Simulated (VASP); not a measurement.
The system is Si3Ge.

```
Si Ge
1.0
    -3.90409   -0.02973   -0.01354
    -0.01915    0.04551   -5.56681
    -0.05946   -7.90706    0.06438
Si Ge
6 2
Direct
  0.99133 0.29497 0.76133
  0.06319 0.22998 0.22992
  0.43569 0.72821 0.98075
  0.52638 0.80745 0.48574
  0.54266 0.48315 0.76075
  0.52772 0.51732 0.25900
  0.93123 0.95828 0.02491
  0.98180 0.98063 0.49760
```

```yaml
Program: VASP 6.6.1
Task: relaxation of cell and atoms
Functional: PBE
Potentials_or_basis: VASP PAW PBE potentials, release 64 (Si, Ge_d)
Cutoff: 500 eV
k_mesh: 4 × 4 × 2
Occupations: gaussian, width 0.1 eV
Spin: no spin polarisation
```

At the start: pressure 4.0 GPa; volume 21.48 Å³/atom.

Task: Where does the relaxation end?

Result: Over 24 steps the energy falls by 485.2 meV/atom and the volume is 21.17 Å³/atom (-1.4 %); space group P1 (No. 1, to 0.1 Å) before, P-4m2 (No. 115, to 0.1 Å).

The path:
```tsv
step	energy change (eV)	largest force (eV/Å)	pressure (GPa)	volume (Å³)
1	0.0000	6.6940	3.99	171.82
2	-2.2513	2.1630	-4.42	184.80
3	-2.5826	2.4510	-3.79	180.06
4	-3.4098	1.1498	-0.18	169.15
5	-3.4127	1.1152	0.16	168.49
6	-3.6477	0.7321	1.12	166.28
7	-3.6485	0.7507	1.05	166.39
8	-3.7315	0.4306	-0.19	169.04
9	-3.7438	0.5363	-0.81	170.49
10	-3.7960	0.4307	-0.13	169.18
11	-3.8147	0.5093	0.71	167.74
12	-3.8478	0.3704	0.46	168.31
13	-3.8572	0.2620	0.24	168.83
14	-3.8681	0.1741	-0.11	169.60
15	-3.8694	0.1307	-0.31	170.00
16	-3.8739	0.1231	-0.05	169.43
17	-3.8748	0.1608	0.15	169.03
18	-3.8781	0.0890	0.10	169.15
19	-3.8791	0.1213	0.05	169.26
20	-3.8805	0.0542	-0.07	169.53
21	-3.8805	0.0556	-0.09	169.54
22	-3.8812	0.0347	0.01	169.34
23	-3.8812	0.0337	0.02	169.31
24	-3.8814	0.0125	0.01	169.36
```

Final structure:
```yaml
crystal:
  lattice:
    - [-3.93251, 0.00076, 0.00014]
    - [-0.00064, -0.00109, -5.47598]
    - [-0.00159, -7.86445, 0.00493]
  atoms:
    - { symbol: Si, position: [0.99987, 0.25603, 0.75018] }
    - { symbol: Si, position: [0.00040, 0.25602, 0.24996] }
    - { symbol: Si, position: [0.49911, 0.74388, 0.00000] }
    - { symbol: Si, position: [0.50069, 0.74393, 0.49995] }
    - { symbol: Si, position: [0.49996, 0.50010, 0.74999] }
    - { symbol: Si, position: [0.50045, 0.50001, 0.24986] }
    - { symbol: Ge, position: [0.99904, 0.99993, 0.00006] }
    - { symbol: Ge, position: [0.00049, 0.00009, 0.50001] }
```

Time and hardware: the PBE cell relaxation behind this (8 atoms in its input) took 24 min on one MPI rank of Intel Xeon Platinum 8488C (Sapphire Rapids). Command: `mpirun -np 1 vasp_std > vasp.out`. The host was shared, so the time is rough.
